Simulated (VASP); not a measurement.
Set up this calculation in VASP 6.6.1, as the native input.

| Quantity | Value |
| --- | --- |
| Task | single point |
| Functional | PBE |
| Dispersion | D3(BJ) |
| Potentials or basis | VASP PAW PBE potentials, release 64 (Pd, S, Se) |
| Cutoff | 400 eV |
| k mesh | 9 × 9 × 1 |
| Occupations | gaussian, width 0.02 eV |
| Spin | no spin polarisation |
| Dipole correction | yes |
| Further INCAR settings | ALGO = Normal; EDIFF = 1e-06; NBANDS = 18; NELMDL = -8 |

The structure of PdSeS lies in POSCAR:

```
PdSeS
1.0
    3.5949985097      0.0000000000      0.0000000000
   -1.7974992549      3.1133600359      0.0000000000
    0.0000000000      0.0000000000     32.0000000000
Pd S Se
1 1 1
Direct
    0.0000000000      0.0000000000      0.5014604421
    0.3333333333      0.6666666667      0.5398415105
    0.6666666667      0.3333333333      0.4586980474
```

The input as run:

INCAR

```
SYSTEM = PdSeS
PREC = Accurate ; ENCUT = 400
EDIFF = 1E-6 ; ISMEAR = 0
SIGMA = 0.02 ; LREAL = .False.
LASPH = .True. ; NELM = 120
ALGO = Normal ; ISIF = 2
LWAVE = .False. ; LCHARG = .False.
LDIPOL = .True. ; IDIPOL = 3
DIPOL = 0.5 0.5 0.500 ; GGA = PE
IVDW = 12 ; NBANDS = 18
GGA_COMPAT = .False. ; NELMDL = -8
```

KPOINTS

```
regular mesh
0
Gamma
  9 9 1
  0 0 0
```

Potentials or basis: VASP PAW PBE potentials, release 64 (Pd, S, Se).

Launch:

```sh
$ cat potpaw_PBE.64/Pd/POTCAR potpaw_PBE.64/S/POTCAR potpaw_PBE.64/Se/POTCAR > POTCAR
$ mpirun -np 1 vasp_std > vasp.out
```

It gave:

- Largest force: 0.025 eV/Å
- Band gap on the k mesh: 0.89 eV (least direct gap 1.21 eV)
- Dispersion energy per atom: -0.275 eV

Wall time 2.3 min on 1 thread of Intel Xeon 8481C (shared host), peak memory 0.37 GiB.
